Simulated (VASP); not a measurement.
Sc2BC6, 9 atoms in the cell. Symmetry: Fm-3m, No. 225, cubic system. The conventional cell has a = 6.626 Å, b = 6.626 Å, c = 6.626 Å, α = 90.00°, β = 90.00°, γ = 90.00°. Within 3.1 Å of Sc (site symmetry -43m) lie 12 C at 2.37 Å and 4 B at 2.87 Å. B (site symmetry m-3m) has 6 C at 2.01 Å within 2.7 Å. C (site symmetry 4mm) has 4 C at 1.85 Å and 1 B at 2.01 Å and 4 Sc at 2.37 Å within 2.5 Å. The cell was generated, and may not be a known phase.

| Property | Result |
| --- | --- |
| Program | VASP 6.6.1 |
| Task | relaxation of cell and atoms |
| Functional | PBE |
| Potentials or basis | VASP PAW PBE potentials, release 64 (Sc_sv, B, C) |
| Cutoff | 600 eV |
| k mesh | 10 × 10 × 10 |
| Occupations | gaussian, width 0.1 eV |
| Spin | no spin polarisation |
| Dipole correction | no |
| Further INCAR settings | ALGO = Normal; EDIFF = 1e-06; IBRION = 2; EDIFFG = -0.01; NSW = 100; ISIF = 3 |

Potentials or basis: VASP PAW PBE potentials, release 64 (Sc_sv, B, C).

The run is started by

```console
$ cat potpaw_PBE.64/Sc_sv/POTCAR potpaw_PBE.64/B/POTCAR potpaw_PBE.64/C/POTCAR > POTCAR
$ mpirun -np 1 vasp_std > vasp.out
```

Hardware: 1 thread of Intel(R) Xeon(R) 6975P-C (Granite Rapids) (shared host).

Q: Estimate the wall time of this run.

A: Run time: 2.6 min on 1 thread of Intel(R) Xeon(R) 6975P-C (Granite Rapids) (shared host), peak memory 0.31 GiB. Counts: scf iterations 31, k points 47, ion steps 4.
